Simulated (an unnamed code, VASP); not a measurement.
## One calculation of AlN, two programs

```xyz
8
Lattice="-1.6378 2.8368 0.0000 0.0000 0.0000 4.1006 4.9135 2.8368 0.0000" Properties=species:S:1:pos:R:3 pbc="T T T"
Al   -0.3720    2.2632    3.0755
Al    1.6378    4.7280    3.0755
Al    1.6378    0.9456    1.0252
Al    3.2757    3.7824    1.0252
N     0.0000    1.8912    1.0252
N     1.6378    4.7280    1.0252
N     1.6378    0.9456    3.0755
N     3.2757    3.7824    3.0755
```

Alike in both runs: task single point; functional LDA; k mesh 8 × 6 × 4; occupations gaussian, width 0.05 eV; no spin polarisation.

|  | VASP | unnamed code |
| --- | --- | --- |
| version | VASP 6.6.1 | unnamed code |
| potentials or method | VASP PAW LDA potentials, release 64 (Al, N), cutoff 520 eV | scalar-relativistic, plane waves, PAW |
| valence electrons in the cell | 32 | 32 |

VASP gave:

* gap on the k mesh at the Fermi level (eV): 2.94
* least direct gap on the mesh (eV): 2.94
* pressure (GPa): 9.9
* traceless stress, the component that is largest in VASP (GPa): 16.89
* rms of the force components (eV/Å): 2.671

Problem. Which values does the unnamed code return?

Solution. gap on the k mesh at the Fermi level (eV): 2.95; least direct gap on the mesh (eV): 2.95; pressure (GPa): 9.0; traceless stress, the component that is largest in VASP (GPa): 16.34; rms of the force components (eV/Å): 2.615.

LDA's correlation is that of Perdew and Zunger in VASP and of Perdew and Wang (1992) in the unnamed code. Atom by atom the forces differ by 0.057 eV/Å (rms over components).

Cost of the runs:

- unnamed code: 10 s of wall time on 2 threads of an Arm Neoverse N1, started by `dft run input.yaml --threads 2 --pin off --max-ram 4096MiB --backend cpu --events-out ev --progress --plain --runs-dir out`.

Each run was timed once on a shared host, so it is rough. A run may also have computed things that aren't shown. The unnamed code was a development build.
